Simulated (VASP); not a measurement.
Crystal: MgSe.

```
Mg Se
1.0
     3.42987    0.00000    0.00000
     0.00000    3.42987    0.00000
     0.00000    0.00000    3.42987
Mg Se
1 1
Direct
  0.00000 0.00000 0.00000
  0.50000 0.50000 0.50000
```

Base run:

| Item | Value |
| --- | --- |
| Program | VASP 6.6.1 |
| Functional | PBE |
| Potentials or basis | VASP PAW PBE potentials, release 64 (Mg, Se) |
| Cutoff | 600 eV |
| k mesh | 6 × 6 × 6 |
| Occupations | fermi-dirac, width 0.02 eV |
| Spin | no spin polarisation |

Its results: band gap on the k mesh zero (bands 4 and 5 overlap by 0.70 eV); pressure 1.1 GPa.

Question: The run is repeated on the same cell with these changes: functional from PBE to r2SCAN; cutoff from 600 eV to 660 eV. What comes out?

Answer: Band gap on the k mesh zero (bands 4 and 5 overlap by 0.23 eV); pressure -0.3 GPa.

Caveats: semilocal functionals underestimate gaps, so a narrow gap can read as zero; the PAW data sets were made with another functional, which shifts forces and pressure a little (at least some runs).

Wall times with 2 atoms in the input: PBE single point, 5.5 s; r2SCAN single point, 28 s. They ran on one MPI rank of Intel Xeon 6975P-C (Granite Rapids). Launch command: `mpirun -np 1 vasp_std > vasp.out`. This isn't a like-for-like benchmark. The hosts were shared, so the times are rough.
